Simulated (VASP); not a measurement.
Write the native input for VASP 6.6.1 that does the following.

```
Task                   : single point
Functional             : PBE
Potentials or basis    : VASP PAW PBE potentials, release 64 (B, As)
Cutoff                 : 500 eV
k mesh                 : 8 × 8 × 8
Occupations            : gaussian, width 0.01 eV
Spin                   : no spin polarisation
Dipole correction      : no
Further INCAR settings : ALGO = Normal; EDIFF = 1e-06; NBANDS = 11
```

The structure of BAs lies in POSCAR:

```
BAs
1.0
    0.0000000000      2.3918698977      2.3918698977
    2.3918698977      0.0000000000      2.3918698977
    2.3918698977      2.3918698977      0.0000000000
B As
1 1
Direct
    0.0000000000      0.0000000000      0.0000000000
    0.2500000000      0.2500000000      0.2500000000
```

These files were run (other wordings do the same):

INCAR

```
PREC = Accurate
ENCUT = 500
EDIFF = 1E-6
ISMEAR = 0
SIGMA = 0.01
LREAL = F
LASPH = T
NELM = 120
ALGO = Normal
ISIF = 2
LWAVE = F
LCHARG = F
GGA = PE
NBANDS = 11
GGA_COMPAT = F
```

KPOINTS

```
regular mesh
0
Gamma
  8 8 8
```

Potentials or basis: VASP PAW PBE potentials, release 64 (B, As).

Command:

```console
$ cat potpaw_PBE.64/B/POTCAR potpaw_PBE.64/As/POTCAR > POTCAR
$ mpirun -np 1 vasp_std > vasp.out
```

It gave:

```
Pressure               : 2.8 GPa
Band gap on the k mesh : 1.19 eV, indirect (least direct gap 3.27 eV)
```

Wall time 7.1 s on 1 thread of Intel(R) Xeon(R) Platinum 8375C CPU @ 2.90GHz (Ice Lake), on a shared host, peak memory 0.15 GiB.
